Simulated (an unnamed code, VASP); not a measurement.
## One calculation of K, two programs

The input POSCAR:

```
K
1.0
    7.9454703262      0.0000000000      0.0000000000
   -3.9727351631      6.8809791475      0.0000000000
    0.0000000000      0.0000000000      4.7224975020
K
3
Direct
    1.0000000000      1.0000000000      1.0000000000
    0.3333333333      0.6666666667      0.5000000000
    0.6666666667      0.3333333333      0.5000000000
```

The input INCAR.step1:

```
PREC = Accurate ; ENCUT = 550
ISMEAR = -1 ; SIGMA = 0.1
LREAL = False ; LASPH = True
NELM = 120 ; NBANDS = 20
GGA = PE ; ALGO = Normal
EDIFF = 1E-5 ; LWAVE = True
LCHARG = False ; GGA_COMPAT = False
```

INCAR.step2

```
PREC = Accurate ; ENCUT = 550
EDIFF = 1E-6 ; ISMEAR = -1
SIGMA = 0.1 ; LREAL = False
LASPH = True ; NELM = 120
ALGO = Normal ; ISIF = 2
LWAVE = False ; LCHARG = False
METAGGA = R2SCAN ; LMIXTAU = True
NBANDS = 20 ; ISTART = 1
GGA_COMPAT = False
```

The input KPOINTS:

```
Automatic mesh
0
Gamma
  6 6 8
```

Input for the unnamed code:

```yaml
crystal:
  lattice:
    - [7.9454703262, 0.0, 0.0]
    - [-3.9727351631, 6.8809791475, 0.0]
    - [0.0, 0.0, 4.722497502]
  atoms:
    - { symbol: K, position: [1.0, 1.0, 1.0] }
    - { symbol: K, position: [0.3333333333, 0.6666666667, 0.5] }
    - { symbol: K, position: [0.6666666667, 0.3333333333, 0.5] }
hamiltonian:
  xc: r2scan
  pseudopotentials:
    kind: paw
    paw:
      K: "pseudopotentials/K.paw"
basis:
  ecutwfc: 500
  fft_grid_basis: typed
kpoints:
  mp_grid: { grid: [6, 6, 8], shift: [0, 0, 0] }
magnetization:
  spin_polarized: false
scf:
  occupations: { method: fermi_dirac, width: 0.1 }
  lower_state_search: "off"
output:
  stress: true
```

Alike in both runs: task single point; functional r2SCAN; k mesh 6 × 6 × 8; occupations fermi-dirac, width 0.1 eV; no spin polarisation.

|  | VASP | unnamed code |
| --- | --- | --- |
| version | VASP 6.6.1 | unnamed code |
| potentials or method | VASP PAW PBE potentials, release 64 (K_sv) | plane waves (500 eV) with PAW, scalar-relativistic |
| plane-wave cutoff (eV) | 550 | 500 |
| valence electrons in the cell | 27 | 27 |

|  | VASP | unnamed code | unnamed code less VASP |
| --- | --- | --- | --- |
| pressure (GPa) | -0.3 | -0.3 | +0.01 |

VASP's potentials were made for PBE, not for r2SCAN.

Run times:

- unnamed code: 34 s of wall time on 1 thread of an Intel Xeon Platinum 8259CL (Skylake/Cascade Lake), started by `dft run input.yaml --threads 1 --pin off --max-ram 3584MiB --backend cpu --events-out ev --progress --plain --runs-dir out`.

Each time is that of a single run on a shared host, so it is rough. A run may also have computed things that aren't shown. The unnamed code was a development build. These times show the scale of the cost.
